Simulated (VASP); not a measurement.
Wanted: the native input for a VASP 6.6.1 run.

```yaml
Task: single point
Functional: LDA
Potentials_or_basis: VASP PAW LDA potentials, release 64 (Si, N)
Cutoff: 520 eV
k_mesh: 9 × 9 × 1
Occupations: gaussian, width 0.05 eV
Spin: collinear spin, ferromagnetic start
Starting_moments: "[0.0, 0.0, 0.0, 0.0, 0.0, 0.0, 3.0] μB"
Dipole_correction: yes
Further_INCAR_settings: ALGO = Normal; EDIFF = 1e-06; NBANDS = 28
```

The structure of Si6N lies in POSCAR:

```
Si6N
1.0
    3.8019755009      0.0000000000      0.0000000000
   -1.9009877505      3.2926073684      0.0000000000
    0.0000000000      0.0000000000     22.4526205295
Si N
6 1
Direct
    0.6666666667      0.3333333333      0.1781529241
    0.3333333333      0.6666666667      0.2134649663
    0.3333333333      0.6666666667      0.3182060687
    0.6666666667      0.3333333333      0.3520754813
    0.6666666667      0.3333333333      0.4580755784
    0.3333333333      0.6666666667      0.4878103433
    1.0000000000      1.0000000000      0.4410703870
```

The input as run:

INCAR

```
SYSTEM = Si6N
PREC = Accurate ; ENCUT = 520
EDIFF = 1E-6 ; ISMEAR = 0
SIGMA = 0.05 ; LREAL = .False.
LASPH = .True. ; NELM = 150
ALGO = Normal ; ISIF = 2
LWAVE = .False. ; LCHARG = .False.
ISPIN = 2 ; MAGMOM = 0 0 0 0 0 0 3
LORBIT = 11 ; LDIPOL = .True.
IDIPOL = 3 ; DIPOL = 0.5 0.5 0.350
NBANDS = 28
```

KPOINTS

```
regular mesh
0
Gamma
  9 9 1
  0 0 0
```

Potentials or basis: VASP PAW LDA potentials, release 64 (Si, N).

Run with:

```sh
$ cat potpaw_LDA.64/Si/POTCAR potpaw_LDA.64/N/POTCAR > POTCAR
$ mpirun -np 1 vasp_std > vasp.out
```

It gave:

```yaml
Largest_force: 1.084 eV/Å
Net_moment: 0.85 μB per cell
Site_moments: Si +0.18, +0.02, +0.04, +0.01 (each value once); N +0.04 μB
Valence_electrons_inside_the_program's_atomic_spheres: Si 1.67, 1.70, 1.72, 1.63 (each value once); N 3.45
```

Caveat: a moment this small can come from the mesh or the smearing.

Wall time 6.1 min on 1 thread of Intel(R) Xeon(R) Platinum 8259CL CPU @ 2.50GHz (Skylake/Cascade Lake), on a shared host, peak memory 0.37 GiB.
